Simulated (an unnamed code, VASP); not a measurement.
# One calculation of Li3TaH8, two programs

The input INCAR:

```
PREC = Accurate ; ENCUT = 600
EDIFF = 1E-6 ; ISMEAR = 0
SIGMA = 0.01 ; LREAL = False
LASPH = True ; NELM = 100
ALGO = Normal ; ISIF = 3
LWAVE = False ; LCHARG = False
GGA = PE ; IBRION = 2
NSW = 100 ; EDIFFG = -0.01
```

KPOINTS

```
Automatic mesh
0
Gamma
  9 9 14
```

POSCAR

```
Li3TaH8
1.0
    6.1531873052      0.0000000000      0.0000000000
   -3.0765936526      5.3288165205      0.0000000000
    0.0000000000      0.0000000000      2.7460123297
Li Ta H
3 1 8
Direct
    0.5000000000      0.5000000000      0.0000000000
    0.5000000000      0.0000000000      0.0000000000
    0.0000000000      0.5000000000      0.0000000000
    0.0000000000      0.0000000000      0.0000000000
    0.7242491318      0.8621245659      0.5000000000
    0.6666666667      0.3333333333      0.5000000000
    0.1378754341      0.8621245659      0.5000000000
    0.1378754341      0.2757508682      0.5000000000
    0.8621245659      0.7242491318      0.5000000000
    0.8621245659      0.1378754341      0.5000000000
    0.3333333333      0.6666666667      0.5000000000
    0.2757508682      0.1378754341      0.5000000000
```

Input for the unnamed code:

```yaml
crystal:
  lattice:
    - [6.1531873052, 0.0, 0.0]
    - [-3.0765936526, 5.3288165205, 0.0]
    - [0.0, 0.0, 2.7460123297]
  atoms:
    - { symbol: Li, position: [0.5, 0.5, 0.0] }
    - { symbol: Li, position: [0.5, 0.0, 0.0] }
    - { symbol: Li, position: [0.0, 0.5, 0.0] }
    - { symbol: Ta, position: [0.0, 0.0, 0.0] }
    - { symbol: H, position: [0.7242491318, 0.8621245659, 0.5] }
    - { symbol: H, position: [0.6666666667, 0.3333333333, 0.5] }
    - { symbol: H, position: [0.1378754341, 0.8621245659, 0.5] }
    - { symbol: H, position: [0.1378754341, 0.2757508682, 0.5] }
    - { symbol: H, position: [0.8621245659, 0.7242491318, 0.5] }
    - { symbol: H, position: [0.8621245659, 0.1378754341, 0.5] }
    - { symbol: H, position: [0.3333333333, 0.6666666667, 0.5] }
    - { symbol: H, position: [0.2757508682, 0.1378754341, 0.5] }
basis:
  ecutwfc: 420
kpoints:
  mp_grid: { grid: [9, 9, 14] }
hamiltonian:
  xc: pbe
scf:
  occupations: { method: gaussian, width: 0.01 }
output:
  forces: true
  stress: true
  eigenvalues: true
  write_density: true
  write_potential: true
  elf: true
  volumetric_format: npy
relax:
  adjacent_minimum: "off"
  f_tol: 0.01
  max_steps: 80
  cell: { stress_tol: 0.05 }
```

Alike in both runs: task relaxation of cell and atoms; functional PBE; k mesh 9 × 9 × 14; occupations gaussian, width 0.01 eV; no spin polarisation.

```csv
,VASP,unnamed code
version,VASP 6.6.1,unnamed code
potentials or method,"VASP PAW PBE potentials, release 64 (Li_sv, Ta_pv, H)","scalar-relativistic, plane waves, PAW"
plane-wave cutoff (eV),600,420
valence electrons in the cell,28,30
```

The unnamed code gave:

* gap on the k mesh at the Fermi level, each at its own relaxed structure (eV): 0.02
* relaxed volume (Å³/atom): 7.60
* relaxed length of the cell vector where the two differ most in proportion (Å): 6.207

**Question.** Which values does VASP return?

**Answer.** gap on the k mesh at the Fermi level, each at its own relaxed structure (eV): 0.02; relaxed volume (Å³/atom): 7.57; relaxed length of the cell vector where the two differ most in proportion (Å): 6.198.

VASP's potentials hold 28 valence electrons a cell and the unnamed code's 30, so a difference there can come from the potentials and not from the codes.

Spin-orbit coupling is off throughout. Noted on VASP's run: the cutoff is under 1.25 times that of the potentials, so the pressure is a little rough.

How long it took:

- unnamed code: 34 s of wall time on 1 thread of an AMD EPYC 9R45 (Zen 5), started by `dft run input.yaml --threads 1 --pin off --max-ram 2048MiB --backend cpu --events-out ev --progress --plain --runs-dir out`.

Each time is that of a single run on a host shared with other jobs, which can slow it. The unnamed code's time covers its whole relaxation, of 6 steps. The unnamed code was a development build. These times show the scale of the cost.
